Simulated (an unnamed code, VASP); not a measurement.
Two plane-wave programs on C

Contents of INCAR:

```
PREC     = Accurate       # precision mode
ENCUT    = 520            # plane-wave cutoff, eV
EDIFF    = 1E-6           # SCF threshold, eV
ISMEAR   = 0              # smearing method
SIGMA    = 0.05           # smearing width, eV
LREAL    = False          # projectors in reciprocal space
LASPH    = True           # aspherical terms in the spheres
NELM     = 100            # most SCF steps
ALGO     = Normal         # electronic algorithm
ISIF     = 2              # what is computed and relaxed
LWAVE    = False          # write WAVECAR
LCHARG   = False          # write CHGCAR
NBANDS   = 11             # bands
```

File KPOINTS:

```
regular mesh
0
Gamma
  12 12 12
```

File POSCAR:

```
C
1.0
    0.0000000000      1.7812205950      1.7348691297
    1.7812205950      0.0000000000      1.7348691297
    1.7812205950      1.7812205950      0.0000000000
C
2
Direct
    0.5000000000      0.5000000000      0.5000000000
    0.7500000000      0.7500000000      0.7500000000
```

Input for the unnamed code:

```yaml
crystal:
  lattice:
    - [0.0, 1.781220595, 1.7348691297]
    - [1.781220595, 0.0, 1.7348691297]
    - [1.781220595, 1.781220595, 0.0]
  atoms:
    - { symbol: C, position: [0.5, 0.5, 0.5] }
    - { symbol: C, position: [0.75, 0.75, 0.75] }
basis:
  ecutwfc: 520.0
kpoints:
  mp_grid: { grid: [12, 12, 12] }
hamiltonian:
  xc: lda
  pseudopotentials: { kind: paw, paw: { folder: soft_1 } }
scf:
  occupations: { method: gaussian, width: 0.05 }
output:
  forces: true
  stress: true
  eigenvalues: true
```

Change from the starting cell: strain +e along x and -e along y +0.0000, strain +e along z and -e/2 along x and y -0.0175.

Alike in both runs: task single point; functional LDA; k mesh 12 × 12 × 12; occupations gaussian, width 0.05 eV; no spin polarisation.

|  | VASP | unnamed code |
| --- | --- | --- |
| version | VASP 6.6.1 | unnamed code |
| potentials or method | VASP PAW LDA potentials, release 64 (C), cutoff 520 eV | scalar-relativistic, plane waves, PAW |
| valence electrons in the cell | 8 | 8 |

```csv
,VASP,unnamed code,unnamed code less VASP
gap on the k mesh at the Fermi level (eV),3.53,3.53,+0.008
least direct gap on the mesh (eV),5.15,5.15,-0.002
pressure (GPa),1.8,0.1,-1.70
"traceless stress, the component that is largest in VASP (GPa)",16.33,16.35,+0.027
```

LDA's correlation is that of Perdew and Zunger in VASP and of Perdew and Wang (1992) in the unnamed code.

Cost of the runs:

- unnamed code: 1.2 s of wall time on 1 thread of an Arm Neoverse V2, started by `dft run input.yaml --threads 1 --pin off --max-ram 2048MiB --backend cpu --events-out ev --progress --plain --runs-dir out`.

Each run was timed once on a host shared with other jobs, which can slow it. A run may also have computed things that aren't shown. The unnamed code was a development build.
